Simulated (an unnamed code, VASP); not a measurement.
**Two plane-wave programs on Ga4As3P**

```
Ga P As
1.0
     4.04128   -0.00023   -0.00025
    -0.00022    4.04182   -0.00013
    -0.00013    0.00133   11.24800
Ga P As
4 1 3
Direct
  0.50003 0.00000 0.61816
  0.00001 0.50001 0.87262
  0.50004 0.00004 0.12738
  0.99997 0.49997 0.38186
  0.00000 0.99998 0.50000
  0.00002 0.99999 0.99999
  0.49994 0.50002 0.25458
  0.49999 0.50000 0.74541
```

Change from the starting cell: cell x1, atoms moved at random (sigma 0.1 Å) and cell strained at random (1.5 %), then relaxed without symmetry.

Alike in both runs: functional PBE; k mesh 4 × 4 × 2; occupations gaussian, width 0.1 eV; no spin polarisation.

The unnamed code relaxed the structure, and its values are those at the end. VASP's run is a single point on that final structure, the one shown.

```csv
,VASP,unnamed code
version,VASP 6.6.1,unnamed code
potentials or method,"VASP PAW PBE potentials, release 64 (Ga_d, P, As)","scalar-relativistic, plane waves, PAW"
plane-wave cutoff (eV),520,420
valence electrons in the cell,72,102
```

```csv
,VASP,unnamed code,unnamed code less VASP
gap on the k mesh at the Fermi level (eV),0.44,0.44,-0.001
least direct gap on the mesh (eV),0.44,0.44,-0.001
pressure (GPa),0.2,0.0,-0.15
rms of the force components (eV/Å),0.004,0.001,-0.0023
```

VASP's potentials hold 72 valence electrons a cell and the unnamed code's 102, so a difference there can come from the potentials and not from the codes.

Time and hardware:

- unnamed code: 40 s of wall time on 1 thread of an AMD EPYC 9R45 (Zen 5), started by `dft run input.yaml --threads 1 --pin off --max-ram 2560MiB --backend cpu --events-out ev --progress --plain --runs-dir out`.

Each time is that of a single run on a host shared with other jobs, which can slow it. The unnamed code's time covers its whole relaxation, of 6 steps. The unnamed code was a development build. These times show the scale of the cost.
